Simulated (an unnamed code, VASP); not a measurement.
**One calculation of Y, two programs**

The input INCAR:

```
SYSTEM = Y
  PREC = Accurate
  ENCUT = 520
  EDIFF = 1E-6
  ISMEAR = 0
  SIGMA = 0.15
  LREAL = .False.
  LASPH = .True.
  NELM = 60
  ALGO = Fast
  ISIF = 2
  LWAVE = .False.
  LCHARG = .False.
  GGA = PS
  NBANDS = 18
```

KPOINTS

```
regular mesh
0
Gamma
  18 18 8
  0 0 0
```

The input POSCAR:

```
Y
1.0
    3.8340741989      0.0000000000      0.0000000000
   -1.9170370994      3.3204056563      0.0000000000
    0.0000000000      0.0000000000      5.7474000000
Y
2
Direct
    0.3333333333      0.6666666667      0.2500000000
    0.6666666667      0.3333333333      0.7500000000
```

Input for the unnamed code:

```yaml
crystal:
  lattice:
    - [3.8340741989, 0.0, 0.0]
    - [-1.9170370994, 3.3204056563, 0.0]
    - [0.0, 0.0, 5.7474]
  atoms:
    - { symbol: "Y", position: [0.3333333333, 0.6666666667, 0.25] }
    - { symbol: "Y", position: [0.6666666667, 0.3333333333, 0.75] }
basis:
  ecutwfc: 420
kpoints:
  mp_grid: { grid: [18, 18, 8] }
hamiltonian:
  xc: pbesol
scf:
  occupations: { method: gaussian, width: 0.15 }
output:
  forces: true
  stress: true
  eigenvalues: true
```

Change from the starting cell: strain +0.050 along x and y, +0.000 along z, atoms carried along.

Alike in both runs: task single point; functional PBEsol; k mesh 18 × 18 × 8; occupations gaussian, width 0.15 eV; no spin polarisation.

|  | VASP | unnamed code |
| --- | --- | --- |
| version | VASP 6.6.1 | unnamed code |
| potentials or method | VASP PAW PBE potentials, release 64 (Y_sv) | scalar-relativistic, plane waves, PAW |
| plane-wave cutoff (eV) | 520 | 420 |
| valence electrons in the cell | 22 | 22 |

```tsv
	VASP	unnamed code	unnamed code less VASP
gap on the k mesh at the Fermi level (eV)	none	none	-
pressure (GPa)	-5.3	-5.2	+0.06
traceless stress, the component that is largest in VASP (GPa)	1.16	1.16	+0.005
```

VASP's potentials were made for PBE, not for PBEsol. A gap of «none» marks a metal or a gap that the smearing closes.

Time and hardware:

|  | unnamed code | VASP |
| --- | --- | --- |
| wall time | 6.8 s | not given |
| run on | 1 thread | 1 core |
| processor | Arm Neoverse V2 | virtual AMD Turin |
| launch command | `dft run input.yaml --threads 1 --pin off --max-ram 2560MiB --backend cpu --events-out ev --progress --plain --runs-dir out` | `mpirun -np 1 vasp_std > vasp.out` |

Each time is that of a single run on a shared host, so it is rough. A time includes anything else that the run computed. The unnamed code was a development build.
